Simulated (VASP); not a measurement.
# AlGaN2 (P3m1) in VASP: G0W0 quasiparticle levels with r2SCAN

Aim: the G0W0 quasiparticle levels of AlGaN2 with r2SCAN.

All numbers are computed with VASP 6.6.1; they aren't measurements. Logs are shortened: lines on timing, memory, paths and dates and some standing lists are left out, and cuts for length are marked.

### 1 The cell of the first run

It takes space group P3m1 (No. 156, trigonal). Conventional cell: a = 3.143 Å, b = 3.143 Å, c = 5.093 Å, α = 90.00°, β = 90.00°, γ = 120.00°. Within 2.5 Å of Al (site symmetry 3m) lie 4 N at 1.89 to 1.90 Å. Ga (site symmetry 3m) has 4 N at 1.93 to 1.96 Å within 2.6 Å. N (site symmetry 3m) has 1 Al at 1.89 Å and 3 Ga at 1.93 Å within 2.5 Å. Within 2.5 Å of N (site symmetry 3m) lie 3 Al at 1.90 Å and 1 Ga at 1.96 Å.

### 2 G0W0 quasiparticle levels, r2SCAN

Contents of POSCAR:

```
AlGaN2
1.0
    3.1434252264      0.0000000000      0.0000000000
   -1.5717126132      2.7222861010      0.0000000000
    0.0000000000      0.0000000000      5.0929780183
Al Ga N
1 1 2
Direct
    0.3333333333      0.6666666667     -0.0027286698
    0.6666666667      0.3333333333      0.4992736221
    0.3333333333      0.6666666667      0.3690348426
    0.6666666667      0.3333333333      0.8844202052
```

Contents of INCAR.step1:

```
ALGO = Normal
EDIFF = 1E-8
ENCUT = 500
ISMEAR = 0
LASPH = T
LCHARG = F
LMIXTAU = T
LREAL = F
LWAVE = T
METAGGA = R2SCAN
NELM = 60
PREC = Accurate
SIGMA = 0.01
```

Contents of INCAR.step2:

```
ALGO = Exact
EDIFF = 1E-8
ENCUT = 500
ISMEAR = 0
ISTART = 1
LASPH = T
LCHARG = F
LMIXTAU = T
LOPTICS = T
LREAL = F
LWAVE = T
METAGGA = R2SCAN
NBANDS = 127
NELM = 1
PREC = Accurate
SIGMA = 0.01
```

Contents of INCAR.step3:

```
ALGO = EVGW0
EDIFF = 1E-8
ENCUT = 500
ENCUTGW = 100.0
ISMEAR = 0
ISTART = 1
LASPH = T
LCHARG = F
LMIXTAU = T
LREAL = F
LWAVE = F
METAGGA = R2SCAN
NBANDS = 127
NBANDSGW = 21
NELMGW = 1
NOMEGA = 48
PREC = Accurate
PRECFOCK = Fast
SIGMA = 0.01
```

Contents of KPOINTS:

```
k-points
0
Gamma
  3 3 2
```

Potentials or basis: VASP PAW PBE potentials, release 64 (Al_GW, Ga_d_GW, N_GW).

Run with:

```sh
$ cat potpaw_PBE.64/Al_GW/POTCAR potpaw_PBE.64/Ga_d_GW/POTCAR potpaw_PBE.64/N_GW/POTCAR > POTCAR
$ cp INCAR.step1 INCAR
$ mpirun -np 1 vasp_std > vasp.out
$ cp INCAR.step2 INCAR
$ mpirun -np 1 vasp_std > vasp.out
$ cp INCAR.step3 INCAR
$ mpirun -np 1 vasp_std > vasp.out
```

OUTCAR:

```text
EDIFF = 1E-8
   ENCUT = 500
   ENCUTGW = 100.0
   ISMEAR = 0
   ISTART = 1
   LASPH = T
   LREAL = F
   METAGGA = R2SCAN
   NELMGW = 1
   PREC = Accurate
   PRECFOCK = Fast

 ion  position               nearest neighbor table
   1  0.333  0.667  0.997-   3 1.89   4 1.90   4 1.90   4 1.90
   2  0.667  0.333  0.499-   3 1.93   3 1.93   3 1.93   4 1.96
   3  0.333  0.667  0.369-   1 1.89   2 1.93   2 1.93   2 1.93
   4  0.667  0.333  0.884-   1 1.90   1 1.90   1 1.90   2 1.96

  LATTYP: Found a hexagonal cell.
 ALAT       =     3.1434252264
 C/A-ratio  =     1.6202001484

  Lattice vectors:

 A1 = (   3.1434252264,   0.0000000000,   0.0000000000)
 A2 = (  -1.5717126132,   2.7222861010,   0.0000000000)
 A3 = (   0.0000000000,   0.0000000000,   5.0929780183)

Analysis of symmetry for initial positions (statically):
=====================================================================
 Subroutine PRICEL returns:
 Original cell was already a primitive cell.

 Routine SETGRP: Setting up the symmetry group for a
 hexagonal supercell.

 Subroutine GETGRP returns: Found  6 space group operations
 (whereof  6 operations were pure point group operations)
 out of a pool of 24 trial point group operations.

The static configuration has the point symmetry C_3v.

Analysis of symmetry for dynamics (positions and initial velocities):
=====================================================================
 Subroutine PRICEL returns:
 Original cell was already a primitive cell.

 Routine SETGRP: Setting up the symmetry group for a
 hexagonal supercell.

 Subroutine GETGRP returns: Found  6 space group operations
 (whereof  6 operations were pure point group operations)
 out of a pool of 24 trial point group operations.

The dynamic configuration has the point symmetry C_3v.

 Subroutine INISYM returns: Found  6 space group operations
 (whereof  6 operations are pure point group operations),
 and found     1 'primitive' translations

----------------------------------------------------------------------------------------

                                     Primitive cell

  volume of cell :      43.5822

  direct lattice vectors                    reciprocal lattice vectors
     3.143425226  0.000000000  0.000000000     0.318124316  0.183669159  0.000000000
    -1.571712613  2.722286101  0.000000000     0.000000000  0.367338319  0.000000000
     0.000000000  0.000000000  5.092978018     0.000000000  0.000000000  0.196348776
[... 40 lines left out ...]

 Found      6 irreducible k-points:

 Following reciprocal coordinates:
            Coordinates               Weight
  0.000000  0.000000  0.000000      1.000000
  0.333333  0.000000  0.000000      6.000000
  0.333333  0.333333  0.000000      2.000000
  0.000000  0.000000  0.500000      1.000000
  0.333333  0.000000  0.500000      6.000000
  0.333333  0.333333  0.500000      2.000000
   k-points           NKPTS =      6   k-points in BZ     NKDIM =     18   number of bands    NBANDS=    127
   number of dos      NEDOS =    301   number of ions     NIONS =      4
   total plane-waves  NPLWV =  23040
   dimension x,y,z NGX =    24 NGY =   24 NGZ =   40
   dimension x,y,z NGXF=    48 NGYF=   48 NGZF=   80
   ions per type =               1   1   2
   NGX,Y,Z   is equivalent  to a cutoff of  12.69, 12.69, 13.06 a.u.
   NGXF,Y,Z  is equivalent  to a cutoff of  25.39, 25.39, 26.11 a.u.
 SYSTEM =  unknown system
   PREC   = accura    normal or accurate (medium, high low for compatibility)
   ISTART =      1    job   : 0-new  1-cont  2-samecut
   ICHARG =      0    charge: 1-file 2-atom 10-const
   ISPIN  =      1    spin polarized calculation?
   LNONCOLLINEAR =      F non collinear calculations
   LSORBIT =      F    spin-orbit coupling
   LASPH  =      T    aspherical Exc in radial PAW
   ENCUT  =  500.0 eV  36.75 Ry    6.06 a.u.   5.73  5.73  9.29*2*pi/ulx,y,z
   NELM   =     60;   NELMIN=  2; NELMDL=  0     # of ELM steps
   EDIFF  = 0.1E-07   stopping-criterion for ELM
   LREAL  =      F    real-space projection
   EDIFFG = 0.1E-06   stopping-criterion for IOM
   NSW    =      0    number of steps for IOM
   IBRION =     -1    ionic relax: 0-MD 1-quasi-New 2-CG
   NFREE  =      0    steps in history (QN), initial steepest desc. (CG)
   ISIF   =      0    stress and relaxation
   ISYM   =      3    0-nonsym 1-usesym 2-fastsym
   POTIM  = 0.5000    time-step for ionic-motion
   TEBEG  =    0.0;   TEEND  =   0.0 temperature during run
   PSTRESS=    0.0 pullay stress
   NELECT =      26.0000    total number of electrons
   NUPDOWN=      -1.0000    fix difference up-down
   EMIN   =  10.00;   EMAX   =-10.00  energy-range for DOS
   EFERMI =   0.00;   METHOD = LEGACY
   ISMEAR =     0;   SIGMA  =   0.01  broadening in eV -4-tet -1-fermi 0-gaus
   EFERMI_NEDOS =   21; number of points for ismear=-14 and -15
   IALGO  =     38    algorithm
   IMIX   =      4    mixing-type and parameters
     AMIX     =   0.40;   BMIX     =  1.00
     AMIX_MAG =   1.60;   BMIX_MAG =  1.00
  volume/ion in A,a.u.               =      10.90        73.53
  Fermi-wavevector in a.u.,A,eV,Ry     =   1.378150  2.604325 25.841497  1.899296
  Thomas-Fermi vector in A             =   2.503238
   LORBIT       =      0    0 simple, 1 ext, 2 COOP (PROOUT), +10 PAW based schemes
   METAGGA = R2SCAN    functional components
   LHFCALC =     T    Hartree Fock is set to
   PRECFOCK=fast      Normal, Fast or Accurate (Low or Medium for compatibility)
   ENCUT4O =  -1.0   cutoff for four orbital integrals eV
   NKREDX  =     1    reduce k-point grid by
   NKREDY  =     1    reduce k-point grid by
   NKREDZ  =     1    reduce k-point grid by
   AEXX    =    1.0000 exact exchange contribution
   HFSCREEN=    0.0000 screening length (either q_TF or 0.3 A-1)
   HFSCREENC=   0.0000 screening length for correlation (either q_TF or 0.3 A-1)
   ENCUTFOCK=  -1.0 apply spherical cutoff to Coloumb kernel
   IVDW    =     0    specifies the selected vdW correction
   LEPSILON=     F    determine dielectric tensor
   LRPA    =     F    only Hartree local field effects (RPA)
   LRPAFORCE           =     F    calculate RPA forces
   ENCUTGW             = 100.0    cutoff for response function in eV
   ENCUTGWSOFT         =  80.0    soft cutoff for Coulomb kernel in GW response function in eV
   ENCUTLF             =  -1.0    cutoff for local field effects
   NELMGW              =     1    number of iterations in solving QP/BSE equation
   NELMHF              =     1    number of iterations in the inner HF iteration
   NKREDLFX            =     1    NKREDLFY  =   1   NKREDLFZ  =   1
 non-spin polarized calculation
 Gauss-broadening in eV      SIGMA  =   0.01
  energy-cutoff  :      500.00
  volume of cell :       43.58
 maximum number of plane-waves:      1128
 NGX is ok and might be reduce to    24
  NGX = 14; NGY = 14; NGZ = 24
   NGX = 11   NGY = 11   NGZ = 19
 maximum number of plane-waves:       116
 NGX is ok and might be reduce to    10

 QP shifts <psi_nk| G(iteration)W_0 |psi_nk>: iteration 1
 for sc-GW calculations column KS-energies equals QP-energies in previous step
 and V_xc(KS)=  KS-energies - (<T + V_ion + V_H > + <T+V_H+V_ion>^1  + <V_x>^1)

 k-point   1 :       0.0000    0.0000    0.0000
  band No.  KS-energies  QP-energies   sigma(KS)   V_xc(KS)     V^pw_x(r,r')   Z            occupation Imag(sigma)

      1     -11.4669     -11.9580     -16.8384     -16.1297     -24.8910       0.6929       2.0000       1.1092
      2     -10.1107     -11.2808     -20.6194     -19.0084     -28.8057       0.7263       2.0000       0.7634
      3      -8.5890     -11.4725     -26.4118     -22.5643     -34.9858       0.7494       2.0000       0.2351
      4      -8.5890     -11.4725     -26.4118     -22.5643     -34.9858       0.7494       2.0000       0.2351
      5      -8.2930     -11.2954     -26.7927     -22.8126     -35.3170       0.7543       2.0000       0.1860
      6      -8.2930     -11.2954     -26.7927     -22.8126     -35.3170       0.7543       2.0000       0.1860
[... 138 lines left out ...]
     20      18.8794      19.2313      -9.1940      -9.6370      -4.0678       0.7942       0.0000      -0.1854
     21      20.5127      20.7669      -9.6782      -9.9983      -4.4068       0.7942       0.0000      -0.2438
```

Run time: 75 s. Hardware: 1 thread of Intel Xeon 6975P-C (Granite Rapids), shared host; peak memory 0.38 GiB.

What came out:

* Quasiparticle gap: 4.43 eV
* Least direct quasiparticle gap: 4.43 eV
* Band gap of the starting levels on the mesh: 3.36 eV
* Least direct gap of the starting levels on the mesh: 3.36 eV

Caveat: the k points lie up to 0.77 Å⁻¹ apart; bands, screening cutoff and mesh are small and nothing is extrapolated, so the quasiparticle values aren't converged.
